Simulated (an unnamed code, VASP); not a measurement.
Mn2Sb in VASP and in the unnamed code

```
Mn Sb
1.0
     3.86553    0.00000    0.00000
     0.00000    3.86553    0.00000
     0.00000    0.00000    6.16845
Mn Sb
4 2
Cartesian
  0.0000 0.0000 0.0000
  1.9328 1.9328 0.0000
  1.9328 0.0000 1.6111
  0.0000 1.9328 4.5574
  1.9328 0.0000 4.3217
  0.0000 1.9328 1.8467
```

Alike in both runs: functional PBEsol; k mesh 6 × 6 × 4; occupations gaussian, width 0.1 eV; collinear spin.

The unnamed code relaxed the structure, and its values are those at the end. VASP's run is a single point on that final structure, the one shown.

|  | VASP | unnamed code |
| --- | --- | --- |
| version | VASP 6.6.1 | unnamed code |
| potentials or method | VASP PAW PBE potentials, release 64 (Mn_pv, Sb) | scalar-relativistic, plane waves, PAW |
| plane-wave cutoff (eV) | 520 | 420 |
| valence electrons in the cell | 62 | 90 |

|  | VASP | unnamed code | unnamed code less VASP |
| --- | --- | --- | --- |
| gap on the k mesh at the Fermi level (eV) | none | none | - |
| pressure (GPa) | -1.4 | -0.1 | +1.22 |
| rms of the force components (eV/Å) | 0.033 | 0.005 | -0.0278 |
| net moment per atom (μB) | 1.37 | 0.60 | -0.769 |
| size of the moment on the site where the two differ most (μB) | 2.31 | 2.96 | +0.658 |

The net moments are unlike, so the other rows may belong to different states. VASP's potentials were made for PBE, not for PBEsol. Site moments also hang on the region over which each program counts them. A gap of «none» marks a metal or a gap that the smearing closes. VASP's potentials hold 62 valence electrons a cell and the unnamed code's 90, so a difference there can come from the potentials and not from the codes. The unnamed code's warnings: seeded moment not kept.

Spin-orbit coupling is off throughout.

Time and hardware:

|  | VASP | unnamed code |
| --- | --- | --- |
| wall time | not given | 8.2 min |
| run on | 1 core | 1 thread |
| processor | AMD EPYC 7R13 (Zen 3) | Arm Neoverse V1 |
| launch command | `mpirun -np 1 vasp_std > vasp.out` | `dft run input.yaml --threads 1 --pin off --max-ram 2560MiB --backend cpu --events-out ev --progress --plain --runs-dir out` |

Each run was timed once on a shared host, so it is rough. The unnamed code's time covers its whole relaxation, of 10 steps. The unnamed code was a development build. These times show the scale of the cost.
